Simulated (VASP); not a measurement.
NaPt2BrO2, 6 atoms in the cell. The structure is tetragonal, space group P4/mmm (No. 123). Conventional cell: a = 4.120 Å, b = 4.120 Å, c = 5.427 Å, α = 90.00°, β = 90.00°, γ = 90.00°. Na (site symmetry 4/mmm) has 2 Br at 2.71 Å and 8 Pt at 3.16 Å and 8 O at 3.41 Å within 3.6 Å. Pt (site symmetry 4mm) has 2 Pt at 2.43 to 3.00 Å and 4 O at 2.55 Å and 4 Na at 3.16 Å and 4 Br at 3.28 Å within 3.3 Å. Br (site symmetry 4/mmm) has 4 O at 2.06 Å and 2 Na at 2.71 Å within 2.8 Å. O (site symmetry mmm) has 2 Br at 2.06 Å and 4 Pt at 2.55 Å within 2.7 Å. The cell was generated, and may not be a known phase.

| Item | Value |
| --- | --- |
| Program | VASP 6.6.1 |
| Task | relaxation of cell and atoms |
| Functional | PBE |
| Potentials or basis | VASP PAW PBE potentials, release 64 (Na_pv, Pt, Br, O) |
| Cutoff | 600 eV |
| k mesh | 3 × 3 × 2 |
| Occupations | gaussian, width 0.15 eV |
| Spin | no spin polarisation |
| Dipole correction | no |
| Further INCAR settings | ALGO = Normal; EDIFF = 1e-07; IBRION = 2; EDIFFG = -0.08; NSW = 36; ISIF = 3 |

Potentials or basis: VASP PAW PBE potentials, release 64 (Na_pv, Pt, Br, O).

Launch:

```bash
$ cat potpaw_PBE.64/Na_pv/POTCAR potpaw_PBE.64/Pt/POTCAR potpaw_PBE.64/Br/POTCAR potpaw_PBE.64/O/POTCAR > POTCAR
$ mpirun -np 1 vasp_std > vasp.out
```

Hardware: 1 thread of Intel(R) Xeon(R) Processor (Emerald Rapids) (shared host).

Task: Estimate the wall time of this run.

Result: Run time: 5.2 min on 1 thread of Intel(R) Xeon(R) Processor (Emerald Rapids), with other jobs on the host, peak memory 0.26 GiB. Counts: scf iterations 119, k points 6, ion steps 11.
